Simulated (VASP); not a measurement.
Here is a VASP 6.6.1 calculation.

Contents of INCAR:

```
PREC = Accurate
ENCUT = 500
EDIFF = 1E-7
ISMEAR = 0
SIGMA = 0.2
LREAL = False
LASPH = True
NELM = 120
ALGO = Normal
ISIF = 3
LWAVE = False
LCHARG = False
GGA = PE
IBRION = 2
NSW = 36
EDIFFG = -0.08
GGA_COMPAT = False
NELMIN = 4
```

File KPOINTS:

```
regular mesh
0
Gamma
  6 6 6
```

Contents of POSCAR:

```
Si2P
1.0
    0.0000000000      3.3259103900      4.2564383900
    2.1187864400      0.0000000000      4.2564383900
    2.1187864400      3.3259103900      0.0000000000
Si P
2 1
Direct
    0.2960444300      0.8812768700      0.7039555700
    0.8812768700      0.2960444300      0.1187231300
    0.8554425800      0.8554425800      0.1445574200
```

Potentials or basis: VASP PAW PBE potentials, release 64 (Si, P).

Launch:

```console
$ cat potpaw_PBE.64/Si/POTCAR potpaw_PBE.64/P/POTCAR > POTCAR
$ mpirun -np 1 vasp_std > vasp.out
```

(1) Estimate the relaxed volume.

(2) Estimate the band gap on the k mesh.

Results:

(1) 17.51 Å³/atom.

(2) zero (an odd number of electrons rules out a gap without spin polarisation).

Caveat: an odd number of electrons without spin polarisation forces a metal; a magnetic or distorted state may lie lower.

Timing: the PBE cell relaxation behind this (3 atoms in its input) took 13 min on one MPI rank of Intel Xeon (Emerald Rapids). The host was shared with other jobs, which can slow a run.
